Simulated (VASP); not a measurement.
# ZnCu4 in VASP: further runs

ZnCu4 is run at these levels: LDA; tasks: single point.

Program: VASP 6.6.1. These are calculated values, not measurements. Logs are shortened: lines on timing, memory, paths and dates and some standing lists are left out, and cuts for length are marked.

**1. The cell of the first run**

The cell holds a slab with vacuum, 5 atoms: a = 2.488 Å, b = 2.488 Å, c = 23.036 Å, α = 90.00°, β = 90.00°, γ = 90.00°.

**2. Single point, LDA**

The input, INCAR:

```
PREC = Accurate
ENCUT = 520
EDIFF = 1E-6
ISMEAR = -1
SIGMA = 0.1
LREAL = False
LASPH = True
NELM = 100
ALGO = Normal
ISIF = 2
LWAVE = False
LCHARG = True
LDIPOL = True
IDIPOL = 3
DIPOL = 0.5 0.5 0.500
LELF = True
LVHAR = True
LVACPOTAV = True
NBANDS = 36
```

The input, KPOINTS:

```
regular mesh
0
Gamma
  13 13 1
```

The input, POSCAR:

```
ZnCu4
1.0
    2.4876687211      0.0000000000      0.0000000000
    0.0000000000      2.4876687211      0.0000000000
    0.0000000000      0.0000000000     23.0362000000
Cu Zn
4 1
Direct
    0.0000000000      0.0000000000      0.3493743142
    0.5000000000      0.5000000000      0.4233152411
    0.5000000000      0.5000000000      0.5766847585
    0.0000000000      0.0000000000      0.6506256868
    0.0000000000      0.0000000000      0.4999999994
```

Potentials or basis: VASP PAW LDA potentials, release 64 (Cu, Zn).

On the command line:

```console
$ cat potpaw_LDA.64/Cu/POTCAR potpaw_LDA.64/Zn/POTCAR > POTCAR
$ mpirun -np 1 vasp_std > vasp.out
```

OUTCAR:

```text
PREC = Accurate
   ENCUT = 520
   EDIFF = 1E-6
   ISMEAR = -1
   LREAL = False
   LASPH = True
   NELM = 100
   ISIF = 2

 ion  position               nearest neighbor table
   1  0.000  0.000  0.349-   2 2.45   2 2.45   2 2.45   2 2.45
   2  0.500  0.500  0.423-   1 2.45   1 2.45   1 2.45   1 2.45   5 2.49   5 2.49   5 2.49   5 2.49

   3  0.500  0.500  0.577-   4 2.45   4 2.45   4 2.45   4 2.45   5 2.49   5 2.49   5 2.49   5 2.49

   4  0.000  0.000  0.651-   3 2.45   3 2.45   3 2.45   3 2.45
   5  0.000  0.000  0.500-   2 2.49   2 2.49   2 2.49   2 2.49   3 2.49   3 2.49   3 2.49   3 2.49

  LATTYP: Found a simple tetragonal cell.
 ALAT       =     2.4876687211
 C/A-ratio  =     9.2601558257

  Lattice vectors:

 A1 = (   2.4876687211,   0.0000000000,   0.0000000000)
 A2 = (   0.0000000000,   2.4876687211,   0.0000000000)
 A3 = (   0.0000000000,   0.0000000000,  23.0362000000)

Analysis of symmetry for initial positions (statically):
=====================================================================
 Subroutine PRICEL returns:
 Original cell was already a primitive cell.

 Routine SETGRP: Setting up the symmetry group for a
 simple tetragonal supercell.

 Subroutine GETGRP returns: Found 16 space group operations
 (whereof 16 operations were pure point group operations)
 out of a pool of 16 trial point group operations.

The static configuration has the point symmetry D_4h.

Analysis of symmetry for dynamics (positions and initial velocities):
=====================================================================
 Subroutine PRICEL returns:
 Original cell was already a primitive cell.

 Routine SETGRP: Setting up the symmetry group for a
 simple tetragonal supercell.

 Subroutine GETGRP returns: Found 16 space group operations
 (whereof 16 operations were pure point group operations)
 out of a pool of 16 trial point group operations.

The dynamic configuration has the point symmetry D_4h.

 Subroutine INISYM returns: Found 16 space group operations
 (whereof 16 operations are pure point group operations),
 and found     1 'primitive' translations

----------------------------------------------------------------------------------------

                                     Primitive cell

  volume of cell :     142.5594

  direct lattice vectors                    reciprocal lattice vectors
     2.487668721  0.000000000  0.000000000     0.401982785  0.000000000  0.000000000
     0.000000000  2.487668721  0.000000000     0.000000000  0.401982785  0.000000000
     0.000000000  0.000000000 23.036200000     0.000000000  0.000000000  0.043409937

  length of vectors
     2.487668721  2.487668721 23.036200000     0.401982785  0.401982785  0.043409937

  position of ions in fractional coordinates (direct lattice)
     0.000000000  0.000000000  0.349374314
     0.500000000  0.500000000  0.423315241
     0.500000000  0.500000000  0.576684759
     0.000000000  0.000000000  0.650625687
     0.000000000  0.000000000  0.499999999

  ion indices of the primitive-cell ions
   primitive index   ion index
                 1           1
                 2           2
                 3           3
                 4           4
                 5           5

----------------------------------------------------------------------------------------

 KPOINTS: regular mesh

Automatic generation of k-mesh.
 Grid dimensions read from file:
 generate k-points for:   13   13    1

 Generating k-lattice:

  Cartesian coordinates                     Fractional coordinates (reciprocal lattice)
     0.030921753  0.000000000  0.000000000     0.076923077  0.000000000  0.000000000
     0.000000000  0.030921753  0.000000000     0.000000000  0.076923077  0.000000000
     0.000000000  0.000000000  0.043409937     0.000000000  0.000000000  1.000000000

  Length of vectors
     0.030921753  0.030921753  0.043409937

  Shift w.r.t. Gamma in fractional coordinates (k-lattice)
     0.000000000  0.000000000  0.000000000

 Subroutine IBZKPT returns following result:
 ===========================================

 Found     28 irreducible k-points:

 Following reciprocal coordinates:
            Coordinates               Weight
  0.000000  0.000000  0.000000      1.000000
  0.076923  0.000000  0.000000      4.000000
  0.153846  0.000000  0.000000      4.000000
  0.230769  0.000000  0.000000      4.000000
  0.307692  0.000000  0.000000      4.000000
  0.384615  0.000000  0.000000      4.000000
[... 16 lines left out ...]
  0.307692  0.307692  0.000000      4.000000
  0.384615  0.307692  0.000000      8.000000
 [... further k-points ...]
   k-points           NKPTS =     28   k-points in BZ     NKDIM =     28   number of bands    NBANDS=     36
   number of dos      NEDOS =    301   number of ions     NIONS =      5
   total plane-waves  NPLWV =  72000
   dimension x,y,z NGX =    20 NGY =   20 NGZ =  180
   dimension x,y,z NGXF=    40 NGYF=   40 NGZF=  360
   ions per type =               4   1
   NGX,Y,Z   is equivalent  to a cutoff of  13.37, 13.37, 12.99 a.u.
   NGXF,Y,Z  is equivalent  to a cutoff of  26.73, 26.73, 25.98 a.u.
 SYSTEM =  unknown system
   PREC   = accura    normal or accurate (medium, high low for compatibility)
   ISTART =      0    job   : 0-new  1-cont  2-samecut
   ICHARG =      2    charge: 1-file 2-atom 10-const
   ISPIN  =      1    spin polarized calculation?
   LNONCOLLINEAR =      F non collinear calculations
   LSORBIT =      F    spin-orbit coupling
   LASPH  =      T    aspherical Exc in radial PAW
   ENCUT  =  520.0 eV  38.22 Ry    6.18 a.u.   4.63  4.63 42.83*2*pi/ulx,y,z
   NELM   =    100;   NELMIN=  2; NELMDL= -5     # of ELM steps
   EDIFF  = 0.1E-05   stopping-criterion for ELM
   LREAL  =      F    real-space projection
   EDIFFG = 0.1E-04   stopping-criterion for IOM
   NSW    =      0    number of steps for IOM
   IBRION =     -1    ionic relax: 0-MD 1-quasi-New 2-CG
   NFREE  =      0    steps in history (QN), initial steepest desc. (CG)
   ISIF   =      2    stress and relaxation
   ISYM   =      2    0-nonsym 1-usesym 2-fastsym
   POTIM  = 0.5000    time-step for ionic-motion
   TEBEG  =    0.0;   TEEND  =   0.0 temperature during run
   PSTRESS=    0.0 pullay stress
   NELECT =      56.0000    total number of electrons
   NUPDOWN=      -1.0000    fix difference up-down
   EMIN   =  10.00;   EMAX   =-10.00  energy-range for DOS
   EFERMI =   0.00;   METHOD = LEGACY
   ISMEAR =    -1;   SIGMA  =   0.10  broadening in eV -4-tet -1-fermi 0-gaus
   EFERMI_NEDOS =   21; number of points for ismear=-14 and -15
   IALGO  =     38    algorithm
   IMIX   =      4    mixing-type and parameters
     AMIX     =   0.40;   BMIX     =  1.00
     AMIX_MAG =   1.60;   BMIX_MAG =  1.00
  volume/ion in A,a.u.               =      28.51       192.41
  Fermi-wavevector in a.u.,A,eV,Ry     =   1.198962  2.265710 19.558519  1.437511
  Thomas-Fermi vector in A             =   2.334837
   LORBIT       =      0    0 simple, 1 ext, 2 COOP (PROOUT), +10 PAW based schemes
   GGA     = CA    functional components
   LHFCALC =     F    Hartree Fock is set to
   AEXX    =    0.0000 exact exchange contribution
   IVDW    =     0    specifies the selected vdW correction
   LEPSILON=     F    determine dielectric tensor
   LRPA    =     F    only Hartree local field effects (RPA)
 non-spin polarized calculation
  energy-cutoff  :      520.00
  volume of cell :      142.56
 maximum number of plane-waves:      3907
 NGX is ok and might be reduce to    20

 number of electron      56.0000069 magnetization

 dipolmoment           0.000000      0.000000      0.000000 electrons x Angstroem

 Free energy of the ion-electron system (eV)
  ---------------------------------------------------
  ext. energy  EPLUGINS =         0.00000000
  ---------------------------------------------------
  free energy    TOTEN  =       -19.30784986 eV

  energy without entropy =      -19.25326573  energy(sigma->0) =      -19.28055780

 E-fermi :   0.0751     XC(G=0):  -6.0725

 val. band max:        0.0405784501   @ k =   0.4615   0.2308   0.0000
 cond. band min:       0.1019905571   @ k =   0.3846   0.2308   0.0000
 fundamental gap:      0.0614121069
 Fermi energy:         0.0751413103

 k-point     1 :       0.0000    0.0000    0.0000
  band No.  band energies     occupation
      1     -10.9688      2.00000
      2      -8.7897      2.00000
      3      -8.7280      2.00000
      4      -8.6763      2.00000
      5      -7.5419      2.00000
      6      -7.5419      2.00000
[... 28 lines left out ...]
     35       7.0783      0.00000
     36       7.8281      0.00000

 k-point     2 :       0.0769    0.0000    0.0000
  band No.  band energies     occupation
      1     -10.8202      2.00000
      2      -8.7566      2.00000
      3      -8.6231      2.00000
      4      -8.6146      2.00000
      5      -7.5549      2.00000
      6      -7.5370      2.00000
[... 28 lines left out ...]
     35       7.2225      0.00000
     36       7.9437      0.00000

 k-point     3 :       0.1538    0.0000    0.0000
  band No.  band energies     occupation
      1     -10.3875      2.00000
      2      -8.6721      2.00000
      3      -8.4348      2.00000
      4      -8.4096      2.00000
      5      -7.5235      2.00000
      6      -7.4787      2.00000
[... 28 lines left out ...]
     35       7.6542      0.00000
     36       8.2422      0.00000

 k-point     4 :       0.2308    0.0000    0.0000
  band No.  band energies     occupation
      1      -9.7312      2.00000
      2      -8.5213      2.00000
      3      -8.3602      2.00000
      4      -8.1819      2.00000
      5      -7.5047      2.00000
      6      -7.4575      2.00000
[... 28 lines left out ...]
     35       6.8530      0.00000
     36       8.1047      0.00000

 k-point     5 :       0.3077    0.0000    0.0000
  band No.  band energies     occupation
      1      -9.0870      2.00000
      2      -8.4620      2.00000
      3      -8.2089      2.00000
      4      -7.8405      2.00000
      5      -7.5767      2.00000
      6      -7.4852      2.00000
[... 655 lines left out ...]
 k-point    22 :       0.4615    0.2308    0.0000
  band No.  band energies     occupation
      1      -8.4920      2.00000
      2      -8.4061      2.00000
      3      -7.9283      2.00000
      4      -7.9058      2.00000
      5      -7.7512      2.00000
      6      -5.0927      2.00000
[... 28 lines left out ...]
     35       8.7271      0.00000
     36       8.7277      0.00000

 k-point    23 :       0.3077    0.3077    0.0000
  band No.  band energies     occupation
      1      -8.4940      2.00000
      2      -8.2648      2.00000
      3      -8.1032      2.00000
      4      -7.8665      2.00000
      5      -7.7006      2.00000
      6      -6.3198      2.00000
[... 28 lines left out ...]
     35       8.1637      0.00000
     36       8.9500      0.00000

 k-point    24 :       0.3846    0.3077    0.0000
  band No.  band energies     occupation
      1      -8.5965      2.00000
      2      -8.3528      2.00000
      3      -8.1231      2.00000
      4      -7.8137      2.00000
      5      -7.5168      2.00000
      6      -5.5223      2.00000
[... 28 lines left out ...]
     35       7.8806      0.00000
     36       8.9309      0.00000

 [... further k-points ...]

------------------------ aborting loop because EDIFF is reached ----------------------------------------

  FORCE on cell =-STRESS in cart. coord.  units (eV):
  Direction    XX          YY          ZZ          XY          YZ          ZX
  --------------------------------------------------------------------------------------
  -------------------------------------------------------------------------------------
  Total        1.1687869      1.1687869      2.0740679      0.0000000     -0.0000000      0.0000000
  in kB       13.1356025     13.1356025     23.3097506      0.0000000     -0.0000000      0.0000000
  external PRESSURE =      16.5269852 kB  Pullay stress =       0.0000000 kB

 VOLUME and BASIS-vectors are now :
 -----------------------------------------------------------------------------
  energy-cutoff  :      520.00
  volume of cell :      142.56
      direct lattice vectors                 reciprocal lattice vectors
     2.487668721  0.000000000  0.000000000     0.401982785  0.000000000  0.000000000
     0.000000000  2.487668721  0.000000000     0.000000000  0.401982785  0.000000000
     0.000000000  0.000000000 23.036200000     0.000000000  0.000000000  0.043409937

 POSITION                                       TOTAL-FORCE (eV/Angst)
 -----------------------------------------------------------------------------------
      0.00000      0.00000      8.04826         0.000000     -0.000000     -0.131953
      1.24383      1.24383      9.75157         0.000000     -0.000000     -0.334369
      1.24383      1.24383     13.28463        -0.000000      0.000000      0.334369
      0.00000      0.00000     14.98794        -0.000000      0.000000      0.131953
      0.00000      0.00000     11.51810         0.000000     -0.000000     -0.000000
 -----------------------------------------------------------------------------------
    total drift:                               -0.000000      0.000000      0.000002

  FREE ENERGIE OF THE ION-ELECTRON SYSTEM (eV)
  ---------------------------------------------------
  free  energy   TOTEN  =       -19.3078498637 eV

  energy  without entropy=      -19.2532657263  energy(sigma->0) =      -19.28055780

 vacuum level on the upper side and lower side of the slab         4.919         4.919
```

Wall time 4.8 min (1 thread of Oxide Virtual Turin-like, shared host); peak memory 0.25 GiB.

Results:

```yaml
Free_energy: -19.3078 eV
Largest_force: 0.334 eV/Å
Band_gap_on_the_k_mesh: zero (bands 28 and 29 overlap by 4.63 eV)
```

Forces in eV/Å, atoms in the order of the input:
```
Cu   0.000  0.000 -0.132
Cu   0.000  0.000 -0.334
Cu   0.000  0.000  0.334
Cu   0.000  0.000  0.132
Zn   0.000  0.000  0.000
```

Levels at points of the mesh, in eV from the Fermi level:
| k point | band 25 | band 26 | band 27 | band 28 | band 29 | band 30 | band 31 | band 32 |
| --- | --- | --- | --- | --- | --- | --- | --- | --- |
| (0.00, 0.00, 0.00) | -1.90 | -1.87 | -1.87 | -1.67 | -1.67 | -0.45 | 0.71 | 4.52 |

(Continued in part 2 of 2.)

The gap in the log of VASP goes by the Fermi energy; the results here count the filled bands.